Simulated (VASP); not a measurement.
# BC11 (a cell with a defect) in VASP: notebook

Aim: see how the results for BC11 (a cell with a defect) move with the level of theory and the settings. Levels: r2SCAN, HSE06. Tasks: single point.

Program: VASP 6.6.1. These are calculated values, not measurements. Logs are shortened: lines on timing, memory, paths and dates and some standing lists are left out, and cuts for length are marked.

## (1) The cell of the first run

The cell holds a defect, 24 atoms: a = 5.026 Å, b = 5.026 Å, c = 7.539 Å, α = 60.00°, β = 60.00°, γ = 60.00°.

## (2) Single point, r2SCAN

Input file POSCAR:

```
BC11
1.0
    0.0000000000      3.5538030000      3.5538030000
    3.5538030000      0.0000000000      3.5538030000
    5.3307040000      5.3307040000      0.0000000000
C B
22 2
Direct
    0.9983330000      0.9985390000      0.0017100000
    0.9997610000      0.9999980000      0.6662880000
    0.1243970000      0.1246060000      0.0841620000
    0.1258340000      0.1260340000      0.7487450000
    0.9964200000      0.9966460000      0.3363230000
    0.4974550000      0.4976600000      0.0067360000
    0.4894250000      0.4896850000      0.6833910000
    0.1277110000      0.1279530000      0.4141270000
    0.6347460000      0.6349340000      0.0670600000
    0.6267160000      0.6269370000      0.7437340000
    0.9962030000      0.4981080000      0.0048730000
    0.4945190000      0.0029310000      0.3379810000
    0.9978940000      0.4984490000      0.6681400000
    0.1262690000      0.6261360000      0.0823470000
    0.6296060000      0.1216620000      0.4124750000
    0.1279700000      0.6264730000      0.7456160000
    0.4979030000      0.9964050000      0.0048610000
    0.0026970000      0.4947430000      0.3380080000
    0.4982330000      0.9981080000      0.6681340000
    0.6259250000      0.1264860000      0.0823230000
    0.1214500000      0.6298670000      0.4124520000
    0.6262680000      0.1282040000      0.7455880000
    0.4884850000      0.4887040000      0.3476130000
    0.6356420000      0.6358790000      0.4028790000
```

Input file INCAR.step1:

```
SYSTEM = BC11
PREC = Accurate ; ENCUT = 580
ISMEAR = -1 ; SIGMA = 0.05
LREAL = .FALSE. ; LASPH = .TRUE.
NELM = 120 ; ISYM = 0
NBANDS = 65 ; GGA = PE
ALGO = Normal ; EDIFF = 1E-5
LWAVE = .TRUE. ; LCHARG = .FALSE.
GGA_COMPAT = .FALSE.
```

Input file INCAR.step2:

```
SYSTEM = BC11
PREC = Accurate ; ENCUT = 580
EDIFF = 1E-6 ; ISMEAR = -1
SIGMA = 0.05 ; LREAL = .FALSE.
LASPH = .TRUE. ; NELM = 120
ALGO = Normal ; ISIF = 2
LWAVE = .FALSE. ; LCHARG = .FALSE.
METAGGA = R2SCAN ; LMIXTAU = .TRUE.
ISYM = 0 ; NBANDS = 65
ISTART = 1 ; GGA_COMPAT = .FALSE.
```

Input file KPOINTS:

```
Automatic mesh
0
Gamma
  1 1 1
  0.25 0.25 0.25
```

Potentials or basis: VASP PAW PBE potentials, release 64 (C, B).

Run with:

```
$ cat potpaw_PBE.64/C/POTCAR potpaw_PBE.64/B/POTCAR > POTCAR
$ cp INCAR.step1 INCAR
$ mpirun -np 1 vasp_std > vasp.out
$ cp INCAR.step2 INCAR
$ mpirun -np 1 vasp_std > vasp.out
```

OUTCAR:

```text
SYSTEM = BC11
   PREC = Accurate
   ENCUT = 580
   EDIFF = 1E-6
   ISMEAR = -1
   LREAL = .FALSE.
   LASPH = .TRUE.
   NELM = 120
   ISIF = 2
   METAGGA = R2SCAN
   ISYM = 0
   ISTART = 1

 ion  position               nearest neighbor table
   1  0.998  0.999  0.002-  14 1.53  20 1.53   3 1.54   4 1.56
   2  1.000  1.000  0.666-  22 1.53  16 1.53   4 1.54   8 1.55
   3  0.124  0.125  0.084-  11 1.53  17 1.53   1 1.54   5 1.55
   4  0.126  0.126  0.749-  19 1.53  13 1.53   2 1.54   1 1.56
   5  0.996  0.997  0.336-  21 1.51  15 1.51   3 1.55   8 1.56
   6  0.497  0.498  0.007-   9 1.50  20 1.52  14 1.52  10 1.62
[... 16 lines left out ...]
  23  0.488  0.489  0.348-  21 1.51  15 1.51  24 1.56   9 1.73
  24  0.636  0.636  0.403-  12 1.51  18 1.51  23 1.56   7 1.73

IMPORTANT INFORMATION: All symmetrisations will be switched off!
NOSYMM: (Re-)initialisation of all symmetry stuff for point group C_1.

----------------------------------------------------------------------------------------

                                     Primitive cell

  volume of cell :     134.6484

  direct lattice vectors                    reciprocal lattice vectors
     0.000000000  3.553803000  3.553803000    -0.140694349  0.140694349  0.140694349
     3.553803000  0.000000000  3.553803000     0.140694349 -0.140694349  0.140694349
     5.330704000  5.330704000  0.000000000     0.093796242  0.093796242 -0.093796242

  length of vectors
     5.025836401  5.025836401  7.538753894     0.243689761  0.243689761  0.162459856

  position of ions in fractional coordinates (direct lattice)
     0.998333000  0.998539000  0.001710000
     0.999761000  0.999998000  0.666288000
     0.124397000  0.124606000  0.084162000
     0.125834000  0.126034000  0.748745000
     0.996420000  0.996646000  0.336323000
     0.497455000  0.497660000  0.006736000
[... 16 lines left out ...]
     0.488485000  0.488704000  0.347613000
     0.635642000  0.635879000  0.402879000

  ion indices of the primitive-cell ions
   primitive index   ion index
                 1           1
                 2           2
                 3           3
                 4           4
                 5           5
                 6           6
[... 16 lines left out ...]
                23          23
                24          24

----------------------------------------------------------------------------------------

 KPOINTS: Automatic mesh

Automatic generation of k-mesh.
 Grid dimensions read from file:
 generate k-points for:    1    1    1

 Generating k-lattice:

  Cartesian coordinates                     Fractional coordinates (reciprocal lattice)
    -0.140694349  0.140694349  0.140694349     1.000000000  0.000000000  0.000000000
     0.140694349 -0.140694349  0.140694349     0.000000000  1.000000000  0.000000000
     0.093796242  0.093796242 -0.093796242     0.000000000  0.000000000  1.000000000

  Length of vectors
     0.243689761  0.243689761  0.162459856

  Shift w.r.t. Gamma in fractional coordinates (k-lattice)
     0.250000000  0.250000000  0.250000000

 Subroutine IBZKPT returns following result:
 ===========================================

 Found      1 irreducible k-points:

 Following reciprocal coordinates:
            Coordinates               Weight
  0.250000  0.250000  0.250000      2.000000
   k-points           NKPTS =      1   k-points in BZ     NKDIM =      1   number of bands    NBANDS=     65
   number of dos      NEDOS =    301   number of ions     NIONS =     24
   total plane-waves  NPLWV =  96000
   dimension x,y,z NGX =    40 NGY =   40 NGZ =   60
   dimension x,y,z NGXF=    80 NGYF=   80 NGZF=  120
   ions per type =              22   2
   NGX,Y,Z   is equivalent  to a cutoff of  13.23, 13.23, 13.23 a.u.
   NGXF,Y,Z  is equivalent  to a cutoff of  26.46, 26.46, 26.46 a.u.
 SYSTEM =  BC11
   PREC   = accura    normal or accurate (medium, high low for compatibility)
   ISTART =      1    job   : 0-new  1-cont  2-samecut
   ICHARG =      0    charge: 1-file 2-atom 10-const
   ISPIN  =      1    spin polarized calculation?
   LNONCOLLINEAR =      F non collinear calculations
   LSORBIT =      F    spin-orbit coupling
   LASPH  =      T    aspherical Exc in radial PAW
   ENCUT  =  580.0 eV  42.63 Ry    6.53 a.u.   9.87  9.87 14.80*2*pi/ulx,y,z
   NELM   =    120;   NELMIN=  2; NELMDL=  0     # of ELM steps
   EDIFF  = 0.1E-05   stopping-criterion for ELM
   LREAL  =      F    real-space projection
   EDIFFG = 0.1E-04   stopping-criterion for IOM
   NSW    =      0    number of steps for IOM
   IBRION =     -1    ionic relax: 0-MD 1-quasi-New 2-CG
   NFREE  =      0    steps in history (QN), initial steepest desc. (CG)
   ISIF   =      2    stress and relaxation
   ISYM   =      0    0-nonsym 1-usesym 2-fastsym
   POTIM  = 0.5000    time-step for ionic-motion
   TEBEG  =    0.0;   TEEND  =   0.0 temperature during run
   PSTRESS=    0.0 pullay stress
   NELECT =      94.0000    total number of electrons
   NUPDOWN=      -1.0000    fix difference up-down
   EMIN   =  10.00;   EMAX   =-10.00  energy-range for DOS
   EFERMI =   0.00;   METHOD = LEGACY
   ISMEAR =    -1;   SIGMA  =   0.05  broadening in eV -4-tet -1-fermi 0-gaus
   EFERMI_NEDOS =   21; number of points for ismear=-14 and -15
   IALGO  =     38    algorithm
   IMIX   =      4    mixing-type and parameters
     AMIX     =   0.40;   BMIX     =  1.00
     AMIX_MAG =   1.60;   BMIX_MAG =  1.00
  volume/ion in A,a.u.               =       5.61        37.86
  Fermi-wavevector in a.u.,A,eV,Ry     =   1.452280  2.744411 28.696282  2.109117
  Thomas-Fermi vector in A             =   2.569680
   LORBIT       =      0    0 simple, 1 ext, 2 COOP (PROOUT), +10 PAW based schemes
   METAGGA = R2SCAN    functional components
   LHFCALC =     F    Hartree Fock is set to
   AEXX    =    0.0000 exact exchange contribution
   IVDW    =     0    specifies the selected vdW correction
   LEPSILON=     F    determine dielectric tensor
   LRPA    =     F    only Hartree local field effects (RPA)
 non-spin polarized calculation
  energy-cutoff  :      580.00
  volume of cell :      134.65
 maximum number of plane-waves:      4257
 NGX is ok and might be reduce to    40

 number of electron      93.9999997 magnetization

 Free energy of the ion-electron system (eV)
  ---------------------------------------------------
  ext. energy  EPLUGINS =         0.00000000
  ---------------------------------------------------
  free energy    TOTEN  =      -222.68520003 eV

  energy without entropy =     -222.68515773  energy(sigma->0) =     -222.68517888

 E-fermi :  10.3626     XC(G=0): -14.2435

 val. band max:        9.8155275599   @ k =   0.2500   0.2500   0.2500
 cond. band min:      10.9097217425   @ k =   0.2500   0.2500   0.2500
 fundamental gap:      1.0941941826
 Fermi energy:        10.3626403779

 k-point     1 :       0.2500    0.2500    0.2500
  band No.  band energies     occupation
      1     -12.7379      2.00000
      2      -9.8118      2.00000
      3      -9.6324      2.00000
      4      -9.0215      2.00000
      5      -7.8147      2.00000
      6      -7.7889      2.00000
[... 51 lines left out ...]
     58      17.3577      0.00000
     59      17.4698      0.00000
 [bands above 59 left out]

------------------------ aborting loop because EDIFF is reached ----------------------------------------

  FORCE on cell =-STRESS in cart. coord.  units (eV):
  Direction    XX          YY          ZZ          XY          YZ          ZX
  --------------------------------------------------------------------------------------
  -------------------------------------------------------------------------------------
  Total       18.4763321     18.4790748     12.5565103    -16.3663336      6.4161397      6.4167981
  in kB      219.8492964    219.8819318    149.4095223   -194.7424896     76.3454455     76.3532795
  external PRESSURE =     196.3802502 kB  Pullay stress =       0.0000000 kB

 VOLUME and BASIS-vectors are now :
 -----------------------------------------------------------------------------
  energy-cutoff  :      580.00
  volume of cell :      134.65
      direct lattice vectors                 reciprocal lattice vectors
     0.000000000  3.553803000  3.553803000    -0.140694349  0.140694349  0.140694349
     3.553803000  0.000000000  3.553803000     0.140694349 -0.140694349  0.140694349
     5.330704000  5.330704000  0.000000000     0.093796242  0.093796242 -0.093796242

 POSITION                                       TOTAL-FORCE (eV/Angst)
 -----------------------------------------------------------------------------------
      3.55773      3.55699      7.09649         0.001601      0.000421      0.060914
      7.10558      7.10474      7.10675        -0.008495     -0.005051      0.052510
      0.89147      0.89073      0.88491         0.007310      0.006931     -0.054272
      4.43924      4.43853      0.89509         0.002176     -0.000958     -0.059128
      5.33472      5.33392      7.08296        -0.017787     -0.020695      0.009878
      1.80449      1.80376      3.53644         0.001489      0.000936      0.057126
[... 16 lines left out ...]
      3.58978      3.58900      3.47274         0.136776      0.136107      0.023950
      4.40742      4.40658      4.51874        -0.138362     -0.137215     -0.021671
 -----------------------------------------------------------------------------------
    total drift:                               -0.000035     -0.000011      0.000057

  FREE ENERGIE OF THE ION-ELECTRON SYSTEM (eV)
  ---------------------------------------------------
  free  energy   TOTEN  =      -222.6852000301 eV

  energy  without entropy=     -222.6851577347  energy(sigma->0) =     -222.68517888
```

Run time: 3.3 min. Hardware: 1 thread of Intel Xeon (Emerald Rapids), shared host; peak memory 0.3 GiB.

What came out:

| Property | Result |
| --- | --- |
| Free energy | -222.6852 eV |
| Pressure | 19.6 GPa |
| Largest force | 0.196 eV/Å |

Forces on the atoms (eV/Å):
```
C    0.002  0.000  0.061
C   -0.008 -0.005  0.053
C    0.007  0.007 -0.054
C    0.002 -0.001 -0.059
C   -0.018 -0.021  0.010
C    0.001  0.001  0.057
C    0.001  0.009  0.047
C    0.019  0.022 -0.009
C   -0.002 -0.005 -0.050
C   -0.002 -0.001 -0.057
C    0.009 -0.032  0.034
C   -0.097  0.127 -0.060
C    0.012 -0.021  0.024
C   -0.014  0.020 -0.023
C    0.096 -0.126  0.061
C   -0.010  0.026 -0.033
C   -0.032  0.009  0.035
C    0.125 -0.101 -0.058
C   -0.021  0.013  0.025
C    0.022 -0.011 -0.024
C   -0.125  0.102  0.056
C    0.033 -0.011 -0.036
B    0.137  0.136  0.024
B   -0.138 -0.137 -0.022
```

Caveat: the k points lie up to 1.53 Å⁻¹ apart, too coarse for converged energies, forces and pressures; the PAW data sets were made with another functional, which shifts forces and pressure a little.

## (3) Single point, HSE06

POSCAR is that of step 2.

Input file INCAR.step1:

```
PREC = Accurate
ENCUT = 520
EDIFF = 1E-5
ISMEAR = -1
SIGMA = 0.05
LREAL = False
LASPH = True
NELM = 120
ALGO = Normal
ISIF = 2
LWAVE = True
LCHARG = False
NBANDS = 65
GGA = PE
ISYM = 0
GGA_COMPAT = False
```

Input file INCAR.step2:

```
PREC = Accurate
ENCUT = 520
EDIFF = 1E-6
ISMEAR = -1
SIGMA = 0.05
LREAL = False
LASPH = True
NELM = 120
ALGO = Normal
ISIF = 2
LWAVE = False
LCHARG = False
GGA = PE
LHFCALC = True
HFSCREEN = 0.2079
PRECFOCK = Fast
NBANDS = 65
ISTART = 1
ISYM = 0
GGA_COMPAT = False
```

KPOINTS is that of step 2.

Potentials or basis: VASP PAW PBE potentials, release 64 (C, B).

Run with:

```
$ cat potpaw_PBE.64/C/POTCAR potpaw_PBE.64/B/POTCAR > POTCAR
$ cp INCAR.step1 INCAR
$ mpirun -np 1 vasp_std > vasp.out
$ cp INCAR.step2 INCAR
$ mpirun -np 1 vasp_std > vasp.out
```

OUTCAR:

```text
PREC = Accurate
   ENCUT = 520
   EDIFF = 1E-6
   ISMEAR = -1
   LREAL = False
   LASPH = True
   NELM = 120
   ISIF = 2
   GGA = PE
   LHFCALC = True
   HFSCREEN = 0.2079
   PRECFOCK = Fast
   ISTART = 1
   ISYM = 0

 ion  position               nearest neighbor table
   1  0.998  0.999  0.002-  14 1.53  20 1.53   3 1.54   4 1.56
   2  1.000  1.000  0.666-  22 1.53  16 1.53   4 1.54   8 1.55
   3  0.124  0.125  0.084-  11 1.53  17 1.53   1 1.54   5 1.55
[... 271 lines left out ...]
  Total       13.0202277     13.0230015      8.3500120    -16.8978815      5.9275624      5.9282573
  in kB      154.9272814    154.9602857     99.3565309   -201.0673623     70.5318794     70.5401471
  external PRESSURE =     136.4146993 kB  Pullay stress =       0.0000000 kB

 VOLUME and BASIS-vectors are now :
 -----------------------------------------------------------------------------
  energy-cutoff  :      520.00
  volume of cell :      134.65
      direct lattice vectors                 reciprocal lattice vectors
     0.000000000  3.553803000  3.553803000    -0.140694349  0.140694349  0.140694349
     3.553803000  0.000000000  3.553803000     0.140694349 -0.140694349  0.140694349
     5.330704000  5.330704000  0.000000000     0.093796242  0.093796242 -0.093796242

 POSITION                                       TOTAL-FORCE (eV/Angst)
 -----------------------------------------------------------------------------------
      3.55773      3.55699      7.09649         0.008843      0.007635      0.018234
      7.10558      7.10474      7.10675         0.017224      0.020808      0.014746
      0.89147      0.89073      0.88491        -0.018535     -0.018910     -0.016577
      4.43924      4.43853      0.89509        -0.005003     -0.008152     -0.016401
      5.33472      5.33392      7.08296         0.021085      0.017996      0.043646
      1.80449      1.80376      3.53644         0.069292      0.068706     -0.173171
[... 16 lines left out ...]
      3.58978      3.58900      3.47274         0.170802      0.170086     -0.279402
      4.40742      4.40658      4.51874        -0.172375     -0.171168      0.281674
 -----------------------------------------------------------------------------------
    total drift:                               -0.000127     -0.000138      0.000095

  FREE ENERGIE OF THE ION-ELECTRON SYSTEM (eV)
  ---------------------------------------------------
  free  energy   TOTEN  =      -239.0866173138 eV

  energy  without entropy=     -239.0866172898  energy(sigma->0) =     -239.08661730
```

OUTCAR.step1:

```text
PREC = Accurate
   ENCUT = 520
   EDIFF = 1E-5
   ISMEAR = -1
   LREAL = False
   LASPH = True
[... 292 lines left out ...]
      1.80449      1.80376      3.53644        -0.009286     -0.009869      0.013694
[... 16 lines left out ...]
      3.58978      3.58900      3.47274         0.042851      0.042302      0.020583
      4.40742      4.40658      4.51874        -0.044480     -0.043328     -0.018258
 -----------------------------------------------------------------------------------
    total drift:                               -0.000169      0.000020     -0.000050

  FREE ENERGIE OF THE ION-ELECTRON SYSTEM (eV)
  ---------------------------------------------------
  free  energy   TOTEN  =      -205.3384526360 eV

  energy  without entropy=     -205.3381579405  energy(sigma->0) =     -205.33830529
```

Wall time 2 min (1 thread of Intel Xeon (Emerald Rapids), shared host); peak memory 0.39 GiB.

Results:

```
Free energy   : -239.0866 eV
Pressure      : 13.6 GPa
Largest force : 0.375 eV/Å
```

Forces on the atoms (eV/Å):
```
C    0.009  0.008  0.018
C    0.017  0.021  0.015
C   -0.019 -0.019 -0.017
C   -0.005 -0.008 -0.016
C    0.021  0.018  0.044
C    0.069  0.069 -0.173
C    0.115  0.122 -0.336
C   -0.020 -0.016 -0.043
C   -0.115 -0.118  0.333
C   -0.069 -0.069  0.173
C    0.057  0.069 -0.051
C    0.002  0.082 -0.029
C    0.026  0.005 -0.044
C   -0.028 -0.006  0.044
C   -0.002 -0.081  0.030
C   -0.058 -0.075  0.052
C    0.069  0.057 -0.050
C    0.081 -0.003 -0.027
C    0.005  0.027 -0.043
C   -0.005 -0.025  0.044
C   -0.081  0.004  0.024
C   -0.068 -0.059  0.048
B    0.171  0.170 -0.279
B   -0.172 -0.171  0.282
```

Stress tensor (GPa, compression positive):
```
 15.49 -20.11   7.05
-20.11  15.50   7.05
  7.05   7.05   9.94
```

Levels at points of the mesh, in eV from the Fermi level:
| k point | band 45 | band 46 | band 47 | band 48 | band 49 | band 50 |
| --- | --- | --- | --- | --- | --- | --- |
| (0.25, 0.25, 0.25) | -3.09 | -1.40 | -0.95 | 0.95 | 5.02 | 6.14 |

Caveat: the k points lie up to 1.53 Å⁻¹ apart, too coarse for converged energies, forces and pressures; the PAW data sets were made with another functional, which shifts forces and pressure a little.
